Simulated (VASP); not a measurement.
# Co2Si (P6_3/mmc) in VASP: notebook

Runs on Co2Si. Level: PBE. Tasks: single point, relaxation of cell and atoms.

All numbers are computed with VASP 6.6.1; they aren't measurements. Logs are shortened: lines on timing, memory, paths and dates and some standing lists are left out, and cuts for length are marked.

## (1) The cell of the first run

It takes space group P6_3/mmc (No. 194, hexagonal). Conventional cell: a = 3.887 Å, b = 3.887 Å, c = 4.896 Å, α = 90.00°, β = 90.00°, γ = 120.00°. Co (site symmetry -3m) has 8 Co at 2.45 to 2.56 Å and 6 Si at 2.56 Å within 3.2 Å. Within 3.0 Å of Co (site symmetry -6m2) lie 5 Si at 2.24 to 2.45 Å and 6 Co at 2.56 Å. Within 3.0 Å of Si (site symmetry -6m2) lie 11 Co at 2.24 to 2.56 Å.

## (2) Single point, PBE, collinear spin, ferromagnetic start

File INCAR:

```
PREC     = Accurate       # precision mode
ENCUT    = 520            # plane-wave cutoff, eV
EDIFF    = 1E-6           # SCF threshold, eV
ISMEAR   = 0              # smearing method
SIGMA    = 0.2            # smearing width, eV
LREAL    = F              # projectors in reciprocal space
LASPH    = T              # aspherical terms in the spheres
NELM     = 150            # most SCF steps
ALGO     = Normal         # electronic algorithm
ISIF     = 2              # what is computed and relaxed
LWAVE    = F              # write WAVECAR
LCHARG   = F              # write CHGCAR
ISPIN    = 2              # spin polarisation
MAGMOM   = 3 3 3 3 0 0    # initial moments
LORBIT   = 11             # projections on sites
LMAXMIX  = 4              # l up to which the mixer works
GGA      = PE             # functional
NBANDS   = 35             # bands
```

File KPOINTS:

```
Automatic mesh
0
Gamma
  5 5 3
```

File POSCAR:

```
Co2Si
1.0
    3.8874683443      0.0000000000      0.0000000000
   -1.9437341721      3.3666463426      0.0000000000
    0.0000000000      0.0000000000      4.8961548068
Co Si
4 2
Direct
    0.0000000000      0.0000000000      0.5000000000
    0.0000000000      0.0000000000      0.0000000000
    0.3333333333      0.6666666667      0.7500000000
    0.6666666667      0.3333333333      0.2500000000
    0.6666666667      0.3333333333      0.7500000000
    0.3333333333      0.6666666667      0.2500000000
```

Potentials or basis: VASP PAW PBE potentials, release 64 (Co, Si).

On the command line:

```console
cat potpaw_PBE.64/Co/POTCAR potpaw_PBE.64/Si/POTCAR > POTCAR
mpirun -np 1 vasp_std > vasp.out
```

OUTCAR:

```text
PREC = Accurate
   ENCUT = 520
   EDIFF = 1E-6
   ISMEAR = 0
   LREAL = F
   LASPH = T
   NELM = 150
   ISIF = 2
   ISPIN = 2
   LORBIT = 11
   GGA = PE

 ion  position               nearest neighbor table
   1  0.000  0.000  0.500-   2 2.45   2 2.45   4 2.56   5 2.56   6 2.56   3 2.56   3 2.56   6 2.56
                             4 2.56   5 2.56   4 2.56   5 2.56   3 2.56   6 2.56
   2  0.000  0.000  0.000-   1 2.45   1 2.45   4 2.56   5 2.56   6 2.56   3 2.56   3 2.56   6 2.56
                             4 2.56   5 2.56   4 2.56   5 2.56   3 2.56   6 2.56
   3  0.333  0.667  0.750-   5 2.24   5 2.24   5 2.24   6 2.45   6 2.45   1 2.56   2 2.56   2 2.56
                             1 2.56   2 2.56   1 2.56
   4  0.667  0.333  0.250-   6 2.24   6 2.24   6 2.24   5 2.45   5 2.45   1 2.56   2 2.56   1 2.56
                             2 2.56   1 2.56   2 2.56
   5  0.667  0.333  0.750-   3 2.24   3 2.24   3 2.24   4 2.45   4 2.45   1 2.56   2 2.56   1 2.56
                             2 2.56   1 2.56   2 2.56
   6  0.333  0.667  0.250-   4 2.24   4 2.24   4 2.24   3 2.45   3 2.45   1 2.56   2 2.56   2 2.56
                             1 2.56   2 2.56   1 2.56

  LATTYP: Found a hexagonal cell.
 ALAT       =     3.8874683443
 C/A-ratio  =     1.2594712994

  Lattice vectors:

 A1 = (   3.8874683443,   0.0000000000,   0.0000000000)
 A2 = (  -1.9437341721,   3.3666463426,   0.0000000000)
 A3 = (   0.0000000000,   0.0000000000,   4.8961548068)

Analysis of symmetry for initial positions (statically):
=====================================================================
 Subroutine PRICEL returns:
 Original cell was already a primitive cell.

 Routine SETGRP: Setting up the symmetry group for a
 hexagonal supercell.

 Subroutine GETGRP returns: Found 24 space group operations
 (whereof 12 operations were pure point group operations)
 out of a pool of 24 trial point group operations.

The static configuration has the point symmetry D_3d.
 The point group associated with its full space group is D_6h.

Analysis of symmetry for dynamics (positions and initial velocities):
=====================================================================
 Subroutine PRICEL returns:
 Original cell was already a primitive cell.

 Routine SETGRP: Setting up the symmetry group for a
 hexagonal supercell.

 Subroutine GETGRP returns: Found 24 space group operations
 (whereof 12 operations were pure point group operations)
 out of a pool of 24 trial point group operations.

The dynamic configuration has the point symmetry D_3d.
 The point group associated with its full space group is D_6h.

Analysis of structural, dynamic, and magnetic symmetry:
[... 148 lines left out ...]
 Free energy of the ion-electron system (eV)
  ---------------------------------------------------
  ext. energy  EPLUGINS =         0.00000000
  ---------------------------------------------------
  free energy    TOTEN  =       -41.32731557 eV

  energy without entropy =      -41.20312288  energy(sigma->0) =      -41.26521923

 E-fermi :  11.4866     XC(G=0): -13.1409

 val. band max:       11.4601118160   @ k =   0.4000  -0.0000   0.0000
 cond. band min:      11.5055570255   @ k =   0.2000   0.2000   0.0000
 fundamental gap:      0.0454452095
 Fermi energy:        11.4865505024

 spin component 1

 k-point     1 :       0.0000    0.0000    0.0000
  band No.  band energies     occupation
      1      -0.7097      1.00000
      2       3.7382      1.00000
      3       5.4941      1.00000
      4       6.8086      1.00000
      5       6.8086      1.00000
      6       8.0566      1.00000
[... 359 lines left out ...]
     33      20.6561      0.00000
     34      21.7634      0.00000
 Fermi energy:        11.4865505024

 spin component 2

 k-point     1 :       0.0000    0.0000    0.0000
  band No.  band energies     occupation
      1      -0.7097      1.00000
      2       3.7383      1.00000
      3       5.4941      1.00000
      4       6.8087      1.00000
      5       6.8087      1.00000
      6       8.0566      1.00000
[... 359 lines left out ...]
     33      20.6562      0.00000
     34      21.7635      0.00000
 [bands above 34 left out]

------------------------ aborting loop because EDIFF is reached ----------------------------------------

  FORCE on cell =-STRESS in cart. coord.  units (eV):
  Direction    XX          YY          ZZ          XY          YZ          ZX
  --------------------------------------------------------------------------------------
  -------------------------------------------------------------------------------------
  Total        0.0658342      0.0658342     -0.1408555      0.0000000      0.0000000      0.0000000
  in kB        1.6460492      1.6460492     -3.5218007      0.0000000      0.0000000      0.0000000
  external PRESSURE =      -0.0765674 kB  Pullay stress =       0.0000000 kB

 VOLUME and BASIS-vectors are now :
 -----------------------------------------------------------------------------
  energy-cutoff  :      520.00
  volume of cell :       64.08
      direct lattice vectors                 reciprocal lattice vectors
     3.887468344  0.000000000  0.000000000     0.257236821  0.148515748  0.000000000
    -1.943734172  3.366646343  0.000000000     0.000000000  0.297031496  0.000000000
     0.000000000  0.000000000  4.896154807     0.000000000  0.000000000  0.204241908

 POSITION                                       TOTAL-FORCE (eV/Angst)
 -----------------------------------------------------------------------------------
      0.00000      0.00000      2.44808        -0.000000      0.000000      0.000000
      0.00000      0.00000      0.00000        -0.000000      0.000000      0.000000
     -0.00000      2.24443      3.67212         0.000000     -0.000000      0.000000
      1.94373      1.12222      1.22404        -0.000000      0.000000      0.000000
      1.94373      1.12222      3.67212         0.000000      0.000000      0.000000
     -0.00000      2.24443      1.22404        -0.000000     -0.000000      0.000000
 -----------------------------------------------------------------------------------
    total drift:                               -0.000000      0.000000      0.000000

  FREE ENERGIE OF THE ION-ELECTRON SYSTEM (eV)
  ---------------------------------------------------
  free  energy   TOTEN  =       -41.3273155735 eV

  energy  without entropy=      -41.2031228777  energy(sigma->0) =      -41.26521923

 total charge

# of ion       s       p       d       tot
------------------------------------------
    1        0.419   0.546   7.408   8.372
    2        0.419   0.546   7.408   8.372
    3        0.480   0.592   7.549   8.621
    4        0.480   0.592   7.549   8.621
    5        0.732   0.894   0.000   1.626
    6        0.732   0.894   0.000   1.626
--------------------------------------------------
tot          3.263   4.063  29.913  37.240

 magnetization (x)

# of ion       s       p       d       tot
------------------------------------------
    1       -0.000  -0.000  -0.000  -0.000
    2       -0.000  -0.000  -0.000  -0.000
    3        0.000   0.000   0.001   0.001
    4        0.000   0.000   0.001   0.001
    5       -0.000  -0.000   0.000  -0.000
    6       -0.000  -0.000   0.000  -0.000
--------------------------------------------------
tot          0.000   0.000   0.001   0.001
```

stdout:

```text
POSCAR found type information on POSCAR CoSi
 POSCAR found :  2 types and       6 ions
 scaLAPACK will be used
 LDA part: xc-table for (Slater+PW92), standard interpolation
 POSCAR, INCAR and KPOINTS ok, starting setup
 FFT: planning ... GRIDC
 FFT: planning ... GRID_SOFT
 FFT: planning ... GRID
 WAVECAR not read
 entering main loop
```

Run time: 2.8 min. Hardware: 1 thread of Intel Xeon 8259CL, shared host; peak memory 0.21 GiB.

What came out:

| Quantity | Value |
| --- | --- |
| Free energy | -41.3273 eV |
| Pressure | 0.0 GPa |
| Band gap on the k mesh | zero (filled and empty bands overlap) |
| Net moment | 0.00 μB per cell |
| Valence electrons inside the program's atomic spheres | Co 8.37, 8.62 (each value once); Si 1.63 |

Caveat: the k points lie up to 0.43 Å⁻¹ apart, too coarse for converged energies and pressures of a metal; the moments typed at the start vanished in this run.

## (3) Single point, PBE

File INCAR:

```
SYSTEM = Co2Si
PREC = Accurate ; ENCUT = 520
EDIFF = 1E-6 ; ISMEAR = 0
SIGMA = 0.1 ; LREAL = .False.
LASPH = .True. ; NELM = 80
ALGO = Fast ; ISIF = 2
LWAVE = .False. ; LCHARG = .True.
GGA = PE ; LELF = .True.
LVHAR = .True. ; NBANDS = 31
```

File KPOINTS:

```
regular mesh
0
Gamma
  12 12 6
  0 0 0
```

POSCAR: that of step 2 with these lines changed.

```diff
@@ -2,5 +2,5 @@
 1.0
-    3.8874683443      0.0000000000      0.0000000000
-   -1.9437341721      3.3666463426      0.0000000000
-    0.0000000000      0.0000000000      4.8961548068
+    3.8882332579      0.0000000000      0.0000000000
+   -1.9441166289      3.3673087772      0.0000000000
+    0.0000000000      0.0000000000      4.8936499753
 Co Si
```

Potentials or basis: VASP PAW PBE potentials, release 64 (Co, Si).

On the command line:

```console
cat potpaw_PBE.64/Co/POTCAR potpaw_PBE.64/Si/POTCAR > POTCAR
mpirun -np 1 vasp_std > vasp.out
```

OUTCAR:

```text
SYSTEM = Co2Si
   PREC = Accurate
   ENCUT = 520
   EDIFF = 1E-6
   ISMEAR = 0
   LREAL = .False.
   LASPH = .True.
   NELM = 80
   ISIF = 2
   GGA = PE

 ion  position               nearest neighbor table
   1  0.000  0.000  0.500-   2 2.45   2 2.45   4 2.56   5 2.56   6 2.56   3 2.56   3 2.56   6 2.56
                             4 2.56   5 2.56   4 2.56   5 2.56   3 2.56   6 2.56
   2  0.000  0.000  0.000-   1 2.45   1 2.45   4 2.56   5 2.56   6 2.56   3 2.56   3 2.56   6 2.56
                             4 2.56   5 2.56   4 2.56   5 2.56   3 2.56   6 2.56
   3  0.333  0.667  0.750-   5 2.24   5 2.24   5 2.24   6 2.45   6 2.45   1 2.56   2 2.56   2 2.56
                             1 2.56   2 2.56   1 2.56
   4  0.667  0.333  0.250-   6 2.24   6 2.24   6 2.24   5 2.45   5 2.45   1 2.56   2 2.56   1 2.56
                             2 2.56   1 2.56   2 2.56
   5  0.667  0.333  0.750-   3 2.24   3 2.24   3 2.24   4 2.45   4 2.45   1 2.56   2 2.56   1 2.56
                             2 2.56   1 2.56   2 2.56
   6  0.333  0.667  0.250-   4 2.24   4 2.24   4 2.24   3 2.45   3 2.45   1 2.56   2 2.56   2 2.56
                             1 2.56   2 2.56   1 2.56

  LATTYP: Found a hexagonal cell.
 ALAT       =     3.8882332579
 C/A-ratio  =     1.2585793214

  Lattice vectors:

[... 198 lines left out ...]
  band No.  band energies     occupation
      1      -0.7100      2.00000
      2       3.7420      2.00000
      3       5.4989      2.00000
      4       6.8096      2.00000
      5       6.8096      2.00000
      6       8.0621      2.00000
[... 805 lines left out ...]
     30      17.4507      0.00000
     31      19.4452      0.00000

 [... further k-points ...]

------------------------ aborting loop because EDIFF is reached ----------------------------------------

  FORCE on cell =-STRESS in cart. coord.  units (eV):
  Direction    XX          YY          ZZ          XY          YZ          ZX
  --------------------------------------------------------------------------------------
  -------------------------------------------------------------------------------------
  Total       -0.0015872     -0.0015872     -0.0764257     -0.0000000      0.0000000      0.0000000
  in kB       -0.0396882     -0.0396882     -1.9110924     -0.0000000      0.0000000      0.0000000
  external PRESSURE =      -0.6634896 kB  Pullay stress =       0.0000000 kB

 VOLUME and BASIS-vectors are now :
 -----------------------------------------------------------------------------
  energy-cutoff  :      520.00
  volume of cell :       64.07
      direct lattice vectors                 reciprocal lattice vectors
     3.888233258  0.000000000  0.000000000     0.257186216  0.148486531  0.000000000
    -1.944116629  3.367308777  0.000000000     0.000000000  0.296973063  0.000000000
     0.000000000  0.000000000  4.893649975     0.000000000  0.000000000  0.204346450

 POSITION                                       TOTAL-FORCE (eV/Angst)
 -----------------------------------------------------------------------------------
      0.00000      0.00000      2.44682        -0.000000      0.000000      0.000000
      0.00000      0.00000      0.00000        -0.000000      0.000000      0.000000
     -0.00000      2.24487      3.67024        -0.000000      0.000000      0.000000
      1.94412      1.12244      1.22341        -0.000000      0.000000      0.000000
      1.94412      1.12244      3.67024         0.000000      0.000000      0.000000
     -0.00000      2.24487      1.22341         0.000000      0.000000      0.000000
 -----------------------------------------------------------------------------------
    total drift:                                0.000000     -0.000000      0.000000

  FREE ENERGIE OF THE ION-ELECTRON SYSTEM (eV)
  ---------------------------------------------------
  free  energy   TOTEN  =       -41.2858052837 eV

  energy  without entropy=      -41.2581437722  energy(sigma->0) =      -41.27197453
```

OSZICAR:

```text
N       E                     dE             d eps       ncg     rms          rms(c)
DAV:   1     0.301094174138E+03    0.30109E+03   -0.18731E+04  4728   0.172E+03
DAV:   2    -0.255507100333E+02   -0.32664E+03   -0.31181E+03  4712   0.358E+02
[... 11 lines left out ...]
RMM:  14    -0.412860271586E+02   -0.37129E-04   -0.58377E-04  5789   0.179E-01    0.205E-01
RMM:  15    -0.412857962316E+02    0.23093E-03   -0.47430E-04  5280   0.173E-01    0.380E-02
RMM:  16    -0.412858081451E+02   -0.11914E-04   -0.11693E-04  6562   0.568E-02    0.292E-02
RMM:  17    -0.412858104576E+02   -0.23126E-05   -0.19535E-05  6013   0.217E-02    0.295E-02
RMM:  18    -0.412858081598E+02    0.22979E-05   -0.19739E-06  3256   0.115E-02    0.230E-02
RMM:  19    -0.412858052539E+02    0.29059E-05   -0.42405E-06  4037   0.170E-02    0.707E-03
RMM:  20    -0.412858052837E+02   -0.29823E-07   -0.15298E-06  2955   0.861E-03
   1 F= -.41285805E+02 E0= -.41271975E+02  d E =-.276615E-01
```

Run time: 6.1 min. Hardware: 1 thread of Intel Xeon 8259CL, shared host; peak memory 0.26 GiB.

Results:

| Quantity | Value |
| --- | --- |
| Free energy | -41.2858 eV |
| Pressure | -0.1 GPa |
| Band gap on the k mesh | zero (bands 22 and 23 overlap by 0.79 eV) |

Caveat: the run has no spin polarisation. Spin polarisation is off, so any magnetic state and its effect on volume and gap are missing.

## (4) Relaxation of cell and atoms, PBE, collinear spin, ferromagnetic start

This run uses another cell than the first one, of 11.37 Å³/atom.

File INCAR:

```
SYSTEM = Co2Si
PREC = Accurate
ENCUT = 600
EDIFF = 1E-7
ISMEAR = 0
SIGMA = 0.2
LREAL = .False.
LASPH = .True.
NELM = 150
ALGO = Normal
ISIF = 3
LWAVE = .False.
LCHARG = .False.
ISPIN = 2
MAGMOM = 3 3 3 3 0 0
LORBIT = 11
LMAXMIX = 4
GGA = PE
IBRION = 2
NSW = 36
EDIFFG = -0.08
```

File KPOINTS:

```
regular mesh
0
Gamma
  5 5 3
  0 0 0
```

File POSCAR:

```
Co2Si
1.0
    3.9500000000      0.0000000000      0.0000000000
   -1.9750000000      3.4208003400      0.0000000000
    0.0000000000      0.0000000000      5.0500000000
Co Si
4 2
Direct
    0.0000000000      0.0000000000      0.5000000000
    0.0000000000      0.0000000000      0.0000000000
    0.3333333300      0.6666666700      0.7500000000
    0.6666666700      0.3333333300      0.2500000000
    0.6666666700      0.3333333300      0.7500000000
    0.3333333300      0.6666666700      0.2500000000
```

On the command line:

```console
cat potpaw_PBE.64/Co/POTCAR potpaw_PBE.64/Si/POTCAR > POTCAR
mpirun -np 1 vasp_std > vasp.out
```

Run time: 9.1 min. Hardware: 1 thread of Intel Xeon 8259CL, shared host; peak memory 0.25 GiB.

It converged, with:

| Property | Result |
| --- | --- |
| Free energy | -41.3283 eV |
| Relaxed volume | 10.67 Å³/atom |
| Relaxed cell | a = 3.888 Å, b = 3.888 Å, c = 4.889 Å, α = 90.00°, β = 90.00°, γ = 120.00° |
| Space group after relaxing (to 0.1 Å) | P6_3/mmc (No. 194) |
| Energy gained by relaxing | 29.4 meV/atom |
| Ionic steps | 5 |
| Pressure after relaxing | 0.2 GPa |
| Band gap on the k mesh | zero (filled and empty bands overlap) |
| Net moment | 0.00 μB per cell |
| Valence electrons inside the program's atomic spheres | Co 8.38, 8.62 (each value once); Si 1.63 |

Step by step:
```tsv
step	energy change (eV)	largest force (eV/Å)	pressure (GPa)	volume (Å³)
1	0.0000	0.0000	-12.22	68.24
2	0.0396	0.0000	17.78	60.02
3	-0.1695	0.0000	0.04	64.14
4	-0.1695	0.0000	0.34	64.06
5	-0.1763	0.0000	0.24	64.00
```

Final structure:
```xyz
6
Lattice="3.8878 0.0000 0.0000 -1.9439 3.3670 0.0000 0.0000 0.0000 4.8889" Properties=species:S:1:pos:R:3 pbc="T T T"
Co    0.0000    0.0000    2.4444
Co    0.0000    0.0000    0.0000
Co    0.0000    2.2446    3.6667
Co    1.9439    1.1223    1.2222
Si    1.9439    1.1223    3.6667
Si    0.0000    2.2446    1.2222
```

Levels at points of the mesh, in eV from the Fermi level:
Spin up:
```csv
k point,band 19,band 20,band 21,band 22,band 23,band 24,band 25,band 26
"(0.00, 0.00, 0.00)",-0.41,-0.29,0.37,0.37,1.07,3.52,3.67,3.69
```
Spin down:
```
           k point  band 18  band 19  band 20  band 21  band 22  band 23  band 24  band 25  band 26  band 27
(0.00, 0.00, 0.00)    -0.41    -0.41    -0.29     0.37     0.37     1.07     3.52     3.67     3.69     3.69
```

Caveat: the k points lie up to 0.43 Å⁻¹ apart in the final cell, too coarse for converged energies and pressures of a metal; the moments typed at the start vanished in this run.

The gap in the log of VASP goes by the Fermi energy; the results here count the filled bands.